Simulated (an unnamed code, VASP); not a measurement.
# Al2Cu: VASP beside the unnamed code

```
Al Cu
1.0
     5.99235    0.00000    0.00000
     0.00000    5.99235    0.00000
     0.09657    0.00000    4.82870
Al Cu
8 4
Direct
  0.15896 0.34101 0.00175
  0.15896 0.65899 0.50175
  0.84104 0.34101 0.49825
  0.84104 0.65899 0.99825
  0.65896 0.84101 0.50175
  0.65896 0.15899 0.00175
  0.34104 0.84101 0.99825
  0.34104 0.15899 0.49825
  0.00000 0.00073 0.75000
  0.00000 0.99927 0.25000
  0.50000 0.50073 0.25000
  0.50000 0.49927 0.75000
```

Change from the starting cell: shear of c along a, cell held, atoms relaxed: +2.0 %.

Alike in both runs: functional PBEsol; k mesh 6 × 6 × 8; occupations gaussian, width 0.1 eV; no spin polarisation.

The unnamed code relaxed the structure, and its values are those at the end. VASP's run is a single point on that final structure, the one shown.

```csv
,VASP,unnamed code
version,VASP 6.6.1,unnamed code
potentials or method,"VASP PAW PBE potentials, release 64 (Al, Cu)","scalar-relativistic, plane waves, PAW"
plane-wave cutoff (eV),520,420
valence electrons in the cell,68,100
```

VASP gave:

```
gap on the k mesh at the Fermi level (eV) : none
pressure (GPa)                            : 0.3
rms of the force components (eV/Å)        : 0.004
```

**Question.** Estimate the unnamed code's values.

**Answer.** gap on the k mesh at the Fermi level (eV): none; pressure (GPa): 0.0; rms of the force components (eV/Å): 0.003.

VASP's potentials were made for PBE, not for PBEsol. A gap of «none» marks a metal or a gap that the smearing closes. VASP's potentials hold 68 valence electrons a cell and the unnamed code's 100, so a difference there can come from the potentials and not from the codes. The unnamed code's warnings: stress scf threshold loose.

How long it took:

- unnamed code: 168 s of wall time on 1 thread of an Arm Neoverse V1, started by `dft run input.yaml --threads 1 --pin off --max-ram 2560MiB --backend cpu --events-out ev --progress --plain --runs-dir out`.

Each time is that of a single run on a shared host, so it is rough. The unnamed code's time covers its whole relaxation, of 2 steps. The unnamed code was a development build.
